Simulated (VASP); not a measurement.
Write the native input for VASP 6.6.1 that does the following.

* Task: single point
* Functional: PBE
* Potentials or basis: VASP PAW PBE potentials, release 64 (Ge_d)
* Cutoff: 520 eV
* k mesh: 16 × 16 × 16
* Occupations: fermi-dirac, width 0.08 eV
* Spin: no spin polarisation
* Dipole correction: no
* Further INCAR settings: ALGO = Normal; EDIFF = 1e-07; NBANDS = 13

The structure of Ge lies in POSCAR:

```
Ge
1.0
    0.0000000000      2.1177119820      2.1177119820
    2.1177119820      0.0000000000      2.1177119820
    2.1177119820      2.1177119820      0.0000000000
Ge
1
Direct
    0.0000000000      0.0000000000      0.0000000000
```

This cell differs from its parent crystal: volume scaled by 0.97.

These files were run (other wordings do the same):

INCAR

```
SYSTEM = Ge
ALGO     = Normal         ! electronic algorithm
EDIFF    = 1E-7           ! SCF threshold, eV
ENCUT    = 520            ! plane-wave cutoff, eV
GGA      = PE             ! functional
ISIF     = 2              ! what is computed and relaxed
ISMEAR   = -1             ! smearing method
LASPH    = .TRUE.         ! aspherical terms in the spheres
LCHARG   = .FALSE.        ! write CHGCAR
LREAL    = .FALSE.        ! projectors in reciprocal space
LWAVE    = .FALSE.        ! write WAVECAR
NBANDS   = 13             ! bands
NELM     = 100            ! most SCF steps
PREC     = Accurate       ! precision mode
SIGMA    = 0.08           ! smearing width, eV
```

KPOINTS

```
k-points
0
G
  16 16 16
  0 0 0
```

Potentials or basis: VASP PAW PBE potentials, release 64 (Ge_d).

Command:

```sh
$ cat potpaw_PBE.64/Ge_d/POTCAR > POTCAR
$ mpirun -np 1 vasp_std > vasp.out
```

Results of the run:

```yaml
Pressure: 2.1 GPa
Band_gap_on_the_k_mesh: zero (band 7 reaches 15.66 eV, above the bottom of band 8 at 4.39 eV)
```

It took 9.3 s on 1 thread of Intel(R) Xeon(R) 6975P-C (Granite Rapids), on a shared host, peak memory 0.16 GiB.
